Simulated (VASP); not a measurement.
# HgS (Fm-3m) in VASP: further runs, part 2 of 2

VASP 6.6.1. Earlier steps stand in the parts before.

## Step 3: Relaxation of cell and atoms, PBEsol

This run uses another cell than the first one, of 20.68 Å³/atom.

Input file INCAR:

```
SYSTEM = HgS
  PREC = Accurate
  ENCUT = 600
  EDIFF = 1E-6
  ISMEAR = 0
  SIGMA = 0.1
  LREAL = .FALSE.
  LASPH = .TRUE.
  NELM = 100
  ALGO = Normal
  ISIF = 3
  LWAVE = .FALSE.
  LCHARG = .FALSE.
  GGA = PS
  IBRION = 2
  NSW = 70
  EDIFFG = -0.005
```

Input file KPOINTS:

```
Automatic mesh
0
G
  14 14 14
  0 0 0
```

Input file POSCAR:

```
HgS
1.0
    0.0000000000      2.7446653770      2.7446653770
    2.7446653770      0.0000000000      2.7446653770
    2.7446653770      2.7446653770      0.0000000000
Hg S
1 1
Direct
    0.0000000000      0.0000000000      0.0000000000
    0.5000000000      0.5000000000      0.5000000000
```

Potentials or basis: VASP PAW PBE potentials, release 64 (Hg, S).

Run with:

```
$ cat potpaw_PBE.64/Hg/POTCAR potpaw_PBE.64/S/POTCAR > POTCAR
$ mpirun -np 1 vasp_std > vasp.out
```

OUTCAR:

```text
SYSTEM = HgS
   PREC = Accurate
   ENCUT = 600
   EDIFF = 1E-6
   ISMEAR = 0
   LREAL = .FALSE.
   LASPH = .TRUE.
   NELM = 100
   ISIF = 3
   GGA = PS
   IBRION = 2
   NSW = 70
   EDIFFG = -0.005

 ion  position               nearest neighbor table
   1  0.000  0.000  0.000-   2 2.74   2 2.74   2 2.74   2 2.74   2 2.74   2 2.74
   2  0.500  0.500  0.500-   1 2.74   1 2.74   1 2.74   1 2.74   1 2.74   1 2.74

  LATTYP: Found a face centered cubic cell.
 ALAT       =     5.4893307540

  Lattice vectors:

 A1 = (   0.0000000000,   2.7446653770,   2.7446653770)
 A2 = (   2.7446653770,   0.0000000000,   2.7446653770)
 A3 = (   2.7446653770,   2.7446653770,   0.0000000000)

Analysis of symmetry for initial positions (statically):
=====================================================================
 Subroutine PRICEL returns:
 Original cell was already a primitive cell.

 Routine SETGRP: Setting up the symmetry group for a
 face centered cubic supercell.

 Subroutine GETGRP returns: Found 48 space group operations
 (whereof 48 operations were pure point group operations)
 out of a pool of 48 trial point group operations.

The static configuration has the point symmetry O_h .

Analysis of symmetry for dynamics (positions and initial velocities):
=====================================================================
 Subroutine PRICEL returns:
 Original cell was already a primitive cell.

 Routine SETGRP: Setting up the symmetry group for a
 face centered cubic supercell.

 Subroutine GETGRP returns: Found 48 space group operations
 (whereof 48 operations were pure point group operations)
 out of a pool of 48 trial point group operations.

The dynamic configuration has the point symmetry O_h .

 Subroutine INISYM returns: Found 48 space group operations
 (whereof 48 operations are pure point group operations),
 and found     1 'primitive' translations

----------------------------------------------------------------------------------------

                                     Primitive cell
[... 135 lines left out ...]
  ---------------------------------------------------
  ext. energy  EPLUGINS =         0.00000000
  ---------------------------------------------------
  free energy    TOTEN  =        -5.03297766 eV

  energy without entropy =       -5.02835845  energy(sigma->0) =       -5.03066806

------------------------ aborting loop because EDIFF is reached ----------------------------------------

  FORCE on cell =-STRESS in cart. coord.  units (eV):
  Direction    XX          YY          ZZ          XY          YZ          ZX
  --------------------------------------------------------------------------------------
  -------------------------------------------------------------------------------------
  Total       -0.2632076     -0.2632076     -0.2632076      0.0000000     -0.0000000     -0.0000000
  in kB      -10.1979029    -10.1979029    -10.1979029      0.0000000     -0.0000000     -0.0000000
  external PRESSURE =     -10.1979029 kB  Pullay stress =       0.0000000 kB
[... 59 lines left out ...]
--------------------------------------- Ionic step        3  -------------------------------------------

 number of electron      18.0000000 magnetization

 Free energy of the ion-electron system (eV)
  ---------------------------------------------------
  ext. energy  EPLUGINS =         0.00000000
  ---------------------------------------------------
  free energy    TOTEN  =        -5.03467866 eV

  energy without entropy =       -5.03017648  energy(sigma->0) =       -5.03242757

 E-fermi :   3.6665     XC(G=0): -10.8321

 val. band max:        3.6653789756   @ k =   0.5000   0.0714   0.0000
 cond. band min:       3.6785463674   @ k =  -0.2857   0.2143   0.0000
 fundamental gap:      0.0131673918
 Fermi energy:         3.6665178495

 k-point     1 :       0.0000    0.0000    0.0000
  band No.  band energies     occupation
      1      -9.9648      2.00000
      2      -2.7299      2.00000
      3      -2.7299      2.00000
      4      -2.7299      2.00000
      5      -2.7273      2.00000
      6      -2.7273      2.00000
      7       2.2969      2.00000
      8       2.2969      2.00000
      9       2.2969      2.00000
     10       2.9168      2.00000
     11      13.2556      0.00000
     12      13.2556      0.00000
     13      13.2556      0.00000
[... 354 lines left out ...]
  band No.  band energies     occupation
      1      -9.3414      2.00000
      2      -3.3208      2.00000
      3      -2.8985      2.00000
      4      -2.8856      2.00000
      5      -2.5812      2.00000
      6      -2.4816      2.00000
      7      -0.2386      2.00000
      8       2.2531      2.00000
      9       2.6476      2.00000
     10       6.2674      0.00000
     11       9.1361      0.00000
     12      10.8319      0.00000
     13      11.7976      0.00000

 [... further k-points ...]

------------------------ aborting loop because EDIFF is reached ----------------------------------------

  FORCE on cell =-STRESS in cart. coord.  units (eV):
  Direction    XX          YY          ZZ          XY          YZ          ZX
  --------------------------------------------------------------------------------------
  -------------------------------------------------------------------------------------
  Total       -0.0030273     -0.0030273     -0.0030273     -0.0000000     -0.0000000      0.0000000
  in kB       -0.1188104     -0.1188104     -0.1188104     -0.0000000     -0.0000000      0.0000000
  external PRESSURE =      -0.1188104 kB  Pullay stress =       0.0000000 kB
[... 17 lines left out ...]
  FREE ENERGIE OF THE ION-ELECTRON SYSTEM (eV)
  ---------------------------------------------------
  free  energy   TOTEN  =        -5.0346786560 eV

  energy  without entropy=       -5.0301764849  energy(sigma->0) =       -5.03242757

 reached required accuracy - stopping structural energy minimisation
```

OSZICAR:

```text
N       E                     dE             d eps       ncg     rms          rms(c)
DAV:   1     0.123374279371E+03    0.12337E+03   -0.99271E+03  2736   0.145E+03
DAV:   2    -0.561845988474E+00   -0.12394E+03   -0.11553E+03  3082   0.307E+02
DAV:   3    -0.542371499355E+01   -0.48619E+01   -0.48048E+01  3224   0.621E+01
[... 22 lines left out ...]
DAV:   2    -0.503532476320E+01    0.52771E-02   -0.12379E-02  2754   0.179E+00    0.233E-01
DAV:   3    -0.503473811530E+01    0.58665E-03   -0.16496E-03  2969   0.470E-01    0.213E-01
DAV:   4    -0.503468589850E+01    0.52217E-04   -0.10009E-04  2839   0.103E-01    0.391E-02
DAV:   5    -0.503467902977E+01    0.68687E-05   -0.26857E-05  3279   0.868E-02    0.825E-03
DAV:   6    -0.503467865601E+01    0.37376E-06   -0.36975E-06  2244   0.283E-02
   3 F= -.50346787E+01 E0= -.50324276E+01  d E =-.170099E-02
```

Run time: 66 s. Hardware: 1 thread of AMD EPYC 9R45 (Zen 5), shared host; peak memory 0.2 GiB.

What came out:

```yaml
Free_energy: -5.0347 eV
Relaxed_volume: 20.41 Å³/atom
Relaxed_cell: a = 3.865 Å, b = 3.865 Å, c = 3.865 Å, α = 60.00°, β = 60.00°, γ = 60.00°
Space_group_after_relaxing_to_0.1_Å: Fm-3m (No. 225)
Energy_gained_by_relaxing: 0.9 meV/atom
Ionic_steps: 3
Pressure_after_relaxing: 0.0 GPa
Band_gap_on_the_k_mesh: zero (bands 9 and 10 overlap by 1.98 eV)
```

Step by step:
```csv
step,energy change (eV),largest force (eV/Å),pressure (GPa),volume (Å³)
1,0.0000,0.0000,-1.02,41.35
2,-0.0013,0.0000,0.55,40.57
3,-0.0017,0.0000,-0.01,40.82
```

Final structure:
```xyz
2
Lattice="0.0000 2.7329 2.7329 2.7329 0.0000 2.7329 2.7329 2.7329 0.0000" Properties=species:S:1:pos:R:3 pbc="T T T"
Hg    0.0000    0.0000    0.0000
S     2.7329    2.7329    2.7329
```

Levels at points of the mesh, in eV from the Fermi level:
| k point | band 5 | band 6 | band 7 | band 8 | band 9 | band 10 | band 11 | band 12 | band 13 |
| --- | --- | --- | --- | --- | --- | --- | --- | --- | --- |
| (0.00, 0.00, 0.00) | -6.39 | -6.39 | -1.37 | -1.37 | -1.37 | -0.75 | 9.59 | 9.59 | 9.59 |
| (0.50, 0.00, 0.00) | -6.01 | -6.01 | -5.03 | 0.19 | 0.19 | 2.95 | 5.14 | 5.46 | 5.46 |
| (0.50, 0.50, 0.00) | -5.88 | -5.18 | -4.83 | -2.74 | -2.74 | -1.79 | 6.54 | 9.25 | 10.87 |

Caveat: the PAW data sets were made with another functional, which shifts forces and pressure a little; spin-orbit coupling is left out, which moves the levels of the heavy elements.
